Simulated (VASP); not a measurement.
**LiHF2: relaxation of cell and atoms with LDA**

LiHF2:

```xyz
4
Lattice="2.5475 -1.5349 0.0000 2.5475 1.5349 0.0000 -2.5269 0.0000 4.2015" Properties=species:S:1:pos:R:3 pbc="T T T"
Li    0.0000    0.0000    0.0000
H    -1.2635    0.0000    2.1008
F    -0.8280    0.0000    3.1541
F     3.3961    0.0000    1.0474
```

```
Program                : VASP 6.6.1
Task                   : relaxation of cell and atoms
Functional             : LDA
Potentials or basis    : VASP PAW LDA potentials, release 64 (Li_sv, H, F)
Cutoff                 : 600 eV
k mesh                 : 10 × 10 × 6
Occupations            : gaussian, width 0.02 eV
Spin                   : no spin polarisation
Dipole correction      : no
Further INCAR settings : ALGO = Normal; EDIFF = 1e-06; IBRION = 2; EDIFFG = -0.005; NSW = 100; ISIF = 3
```

```
Relaxed volume                         : 7.72 Å³/atom
Relaxed cell                           : a = 2.868 Å, b = 2.868 Å, c = 5.409 Å, α = 121.22°, β = 121.22°, γ = 60.00°
Space group after relaxing (to 0.05 Å) : C2/m (No. 12)
Energy gained by relaxing              : 22.8 meV/atom
Ionic steps                            : 54
Pressure after relaxing                : 0.0 GPa
Band gap on the k mesh                 : 8.25 eV, indirect (least direct gap 8.47 eV)
```

Step by step:
```tsv
step	energy change (eV)	largest force (eV/Å)	pressure (GPa)	volume (Å³)
1	0.0000	0.2936	-4.02	32.86
3	-0.0574	0.4153	-0.91	30.26
5	-0.0652	0.0186	1.21	29.75
7	-0.0777	0.0824	-0.03	29.93
9	-0.0794	0.2046	0.66	29.95
11	-0.0806	0.1750	0.59	29.99
13	-0.0845	0.0460	0.08	30.18
15	-0.0852	0.0962	-0.17	30.27
17	-0.0876	0.0243	0.08	30.44
19	-0.0881	0.0306	0.15	30.56
21	-0.0888	0.1094	0.45	30.59
23	-0.0898	0.0636	0.14	30.71
25	-0.0901	0.0313	-0.03	30.80
27	-0.0901	0.0150	-0.08	30.79
29	-0.0901	0.0137	-0.05	30.75
31	-0.0902	0.0078	0.13	30.69
33	-0.0903	0.0763	-0.01	30.68
35	-0.0903	0.0416	0.07	30.68
37	-0.0905	0.0226	0.12	30.69
39	-0.0905	0.0447	0.30	30.70
41	-0.0906	0.0134	0.17	30.71
43	-0.0908	0.0056	0.00	30.80
45	-0.0909	0.0264	-0.03	30.88
47	-0.0910	0.0055	-0.14	30.92
49	-0.0910	0.0066	0.01	30.88
51	-0.0911	0.0091	-0.01	30.88
53	-0.0911	0.0056	0.00	30.88
54	-0.0911	0.0002	0.01	30.87
```

Final structure:
```
CELL_PARAMETERS angstrom
2.47382 -1.43420 -0.22350
2.47382 1.43420 -0.22350
-2.83438 0.00000 4.60664
ATOMIC_POSITIONS crystal
Li 0.00000 0.00000 0.00000
H 0.00000 0.00000 0.50000
F 0.17908 0.17908 0.76264
F 0.82092 0.82092 0.23736
```

Levels at points of the mesh, in eV from the valence-band top:
```csv
k point,band 7,band 8,band 9,band 10,band 11,band 12
"(0.00, 0.00, 0.00)",-0.34,-0.23,-0.22,8.25,13.01,17.27
"(0.50, 0.00, 0.00)",-1.27,-1.24,-0.18,13.61,14.23,14.42
"(0.50, 0.50, 0.00)",-1.27,-1.20,-0.18,13.50,14.21,14.46
"(0.00, 0.00, 0.50)",-0.60,0.00,0.00,9.11,12.76,15.76
"(0.50, 0.00, 0.50)",-0.85,-0.65,-0.60,11.72,13.68,16.58
"(0.50, 0.50, 0.50)",-0.85,-0.65,-0.63,11.78,13.68,16.64
```

Wall time 21 min on 1 thread of Intel(R) Xeon(R) Platinum 8375C CPU @ 2.90GHz (Ice Lake) (shared host), peak memory 0.23 GiB.

Caveat: the cutoff is under 1.25 times the usual one of these potentials, so pressure, stress and relaxed cells hold a basis-set (Pulay) error. A k mesh can miss the band edges.
